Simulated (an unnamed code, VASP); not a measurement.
One calculation of TaS2, two programs

The input INCAR:

```
  PREC = Accurate
  ENCUT = 400
  EDIFF = 1E-6
  ISMEAR = 0
  SIGMA = 0.04
  LREAL = F
  LASPH = T
  NELM = 120
  ALGO = Normal
  ISIF = 2
  LWAVE = F
  LCHARG = F
  LDIPOL = T
  IDIPOL = 3
  DIPOL = 0.5 0.5 0.379
  GGA = PS
  IVDW = 12
  NBANDS = 18
  GGA_COMPAT = F
  NELMDL = -8
```

Contents of KPOINTS:

```
Automatic mesh
0
Gamma
  12 12 1
```

POSCAR

```
TaS2
1.0
    3.2276466876      0.0000000000      0.0000000000
   -1.6138233438      2.7952240259      0.0000000000
    0.0000000000      0.0000000000     24.5200000000
S Ta
2 1
Direct
    0.6666666667      0.3333333333      0.3146506246
    0.6666666667      0.3333333333      0.4432083290
    0.3333333333      0.6666666667      0.3792546990
```

Input for the unnamed code:

```yaml
crystal:
  lattice:
    - [3.2276466876, 0.0, 0.0]
    - [-1.6138233438, 2.7952240259, 0.0]
    - [0.0, 0.0, 24.52]
  atoms:
    - { symbol: S, position: [0.6666666667, 0.3333333333, 0.3146506246] }
    - { symbol: Ta, position: [0.3333333333, 0.6666666667, 0.379254699] }
    - { symbol: S, position: [0.6666666667, 0.3333333333, 0.443208329] }
basis:
  ecutwfc: 420
kpoints:
  mp_grid: { grid: [12, 12, 1] }
hamiltonian:
  xc: pbesol
  dispersion: d3bj
scf:
  occupations: { method: gaussian, width: 0.04 }
  n_extra_bands: 7
  max_iter: 160
output:
  forces: true
  eigenvalues: true
  write_density: true
  write_potential: true
  elf: true
  volumetric_format: npy
efield:
  axis: 3
  dipole_correction: true
```

Alike in both runs: task single point; functional PBEsol; dispersion D3(BJ); k mesh 12 × 12 × 1; occupations gaussian, width 0.04 eV; no spin polarisation.

|  | VASP | unnamed code |
| --- | --- | --- |
| version | VASP 6.6.1 | unnamed code |
| potentials or method | VASP PAW PBE potentials, release 64 (S, Ta_pv), cutoff 400 eV | scalar-relativistic, plane waves, PAW |
| valence electrons in the cell | 23 | 25 |

|  | VASP | unnamed code | unnamed code less VASP |
| --- | --- | --- | --- |
| gap on the k mesh at the Fermi level (eV) | none | none | - |
| rms of the force components (eV/Å) | 0.088 | 0.085 | -0.0032 |

VASP's potentials were made for PBE, not for PBEsol. A gap of «none» marks a metal or a gap that the smearing closes. VASP's potentials hold 23 valence electrons a cell and the unnamed code's 25, so a difference there can come from the potentials and not from the codes. The unnamed code's warnings: xc potential rough in thin density.

Spin-orbit coupling is off throughout.

Cost of the runs:

- unnamed code: 3.1 s of wall time on 2 threads of an Intel Xeon 6975P-C (Granite Rapids), started by `dft run input.yaml --threads 2 --pin off --max-ram 5120MiB --backend cpu --events-out ev --progress --plain --runs-dir out`.

Each time is that of a single run on a host shared with other jobs, which can slow it. A time includes anything else that the run computed. The unnamed code was a development build. These times show the scale of the cost.
